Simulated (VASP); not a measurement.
Write the native input for VASP 6.6.1 that does the following.

* Task: single point
* Functional: PBEsol
* Potentials or basis: VASP PAW PBE potentials, release 64 (Ac, Cl)
* Cutoff: 520 eV
* k mesh: 6 × 6 × 6
* Occupations: gaussian, width 0.05 eV
* Spin: no spin polarisation
* Dipole correction: no
* Further INCAR settings: ALGO = Normal; EDIFF = 1e-06; NBANDS = 26

The structure of AcCl lies in POSCAR:

```
AcCl
1.0
    2.0647274952      1.1920709752     11.2856646640
   -2.0647274952      1.1920709752     11.2856646640
    0.0000000000     -2.3841419503     11.2856646640
Ac Cl
2 2
Direct
    0.2145942275      0.2145942275      0.2145942275
    0.7854057725      0.7854057725      0.7854057725
    0.3969563424      0.3969563424      0.3969563424
    0.6030436576      0.6030436576      0.6030436576
```

One way to write it, as run:

INCAR

```
ALGO = Normal
EDIFF = 1E-6
ENCUT = 520
GGA = PS
ISIF = 2
ISMEAR = 0
LASPH = T
LCHARG = F
LREAL = F
LWAVE = F
NBANDS = 26
NELM = 100
PREC = Accurate
SIGMA = 0.05
```

KPOINTS

```
k-points
0
Gamma
  6 6 6
```

Potentials or basis: VASP PAW PBE potentials, release 64 (Ac, Cl).

Command:

```sh
$ cat potpaw_PBE.64/Ac/POTCAR potpaw_PBE.64/Cl/POTCAR > POTCAR
$ mpirun -np 1 vasp_std > vasp.out
```

It gave:

```yaml
Pressure: 0.0 GPa
Largest_force: 0.004 eV/Å
Band_gap_on_the_k_mesh: zero (bands 18 and 19 overlap by 0.13 eV)
```

Caveat: the PAW data sets were made with another functional, which shifts forces and pressure a little; spin-orbit coupling is left out, which moves the levels of the heavy elements.

Wall time 28 min on 1 thread of Intel(R) Xeon(R) Platinum 8259CL CPU @ 2.50GHz (Skylake/Cascade Lake), with other jobs on the host, peak memory 1.3 GiB.
